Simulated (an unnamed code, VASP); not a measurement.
## Two plane-wave programs on TiO2

INCAR

```
SYSTEM = TiO2
PREC = Accurate
ENCUT = 520
EDIFF = 1E-6
ISMEAR = 0
SIGMA = 0.05
LREAL = .FALSE.
LASPH = .TRUE.
NELM = 150
ALGO = Normal
ISIF = 2
LWAVE = .FALSE.
LCHARG = .TRUE.
LMAXMIX = 4
LDAU = .TRUE.
LDAUTYPE = 2
LDAUL = 2 -1
LDAUU = 4 0
LDAUJ = 0 0
LDAUPRINT = 1
GGA = PE
IVDW = 12
LELF = .TRUE.
LVHAR = .TRUE.
NBANDS = 19
```

The input KPOINTS:

```
regular mesh
0
G
  12 12 12
  0 0 0
```

Contents of POSCAR:

```
TiO2
1.0
    1.4124311668      0.8154675144      4.8845636233
   -1.4124311668      0.8154675144      4.8845636233
    0.0000000000     -1.6309350288      4.8845636233
Ti O
1 2
Direct
    0.0000000000      0.0000000000      0.0000000000
    0.6017580785      0.6017580785      0.6017580785
    0.3982419215      0.3982419215      0.3982419215
```

Input for the unnamed code:

```yaml
crystal:
  lattice:
    - [1.4124311668, 0.8154675144, 4.8845636233]
    - [-1.4124311668, 0.8154675144, 4.8845636233]
    - [0.0, -1.6309350288, 4.8845636233]
  atoms:
    - { symbol: Ti, position: [0.0, 0.0, 0.0] }
    - { symbol: O, position: [0.6017580785, 0.6017580785, 0.6017580785] }
    - { symbol: O, position: [0.3982419215, 0.3982419215, 0.3982419215] }
basis:
  ecutwfc: 520.0
kpoints:
  mp_grid: { grid: [12, 12, 12] }
hamiltonian:
  xc: pbe
  pseudopotentials: { kind: paw, paw: { folder: soft_1 } }
  dispersion: d3bj
  hubbard: { sites: [{ species: Ti, l: d, u_eff: 4.0 }] }
scf:
  occupations: { method: gaussian, width: 0.05 }
output:
  forces: true
  stress: true
  eigenvalues: true
```

Alike in both runs: task single point; functional PBE; dispersion D3(BJ); k mesh 12 × 12 × 12; occupations gaussian, width 0.05 eV; no spin polarisation; Hubbard terms Ti d U = 4.0 eV.

|  | VASP | unnamed code |
| --- | --- | --- |
| version | VASP 6.6.1 | unnamed code |
| potentials or method | VASP PAW PBE potentials, release 64 (Ti_sv, O) | scalar-relativistic, plane waves, PAW |
| plane-wave cutoff (eV) | 520 | 520 |
| valence electrons in the cell | 24 | 24 |

```tsv
	VASP	unnamed code	unnamed code less VASP
gap on the k mesh at the Fermi level (eV)	3.61	3.49	-0.121
least direct gap on the mesh (eV)	3.92	3.80	-0.116
rms of the force components (eV/Å)	1.200	0.951	-0.2491
```

The programs project onto different local orbitals, so the same U acts differently, and such runs can settle in different states. Atom by atom the forces differ by 0.249 eV/Å (rms over components).

Run times:

- unnamed code: 21 s of wall time on 1 thread of an Arm Neoverse N1, started by `dft run input.yaml --threads 1 --pin off --max-ram 2048MiB --backend cpu --events-out ev --progress --plain --runs-dir out`.

Each run was timed once on a shared host, so it is rough. A run may also have computed things that aren't shown. The unnamed code was a development build.
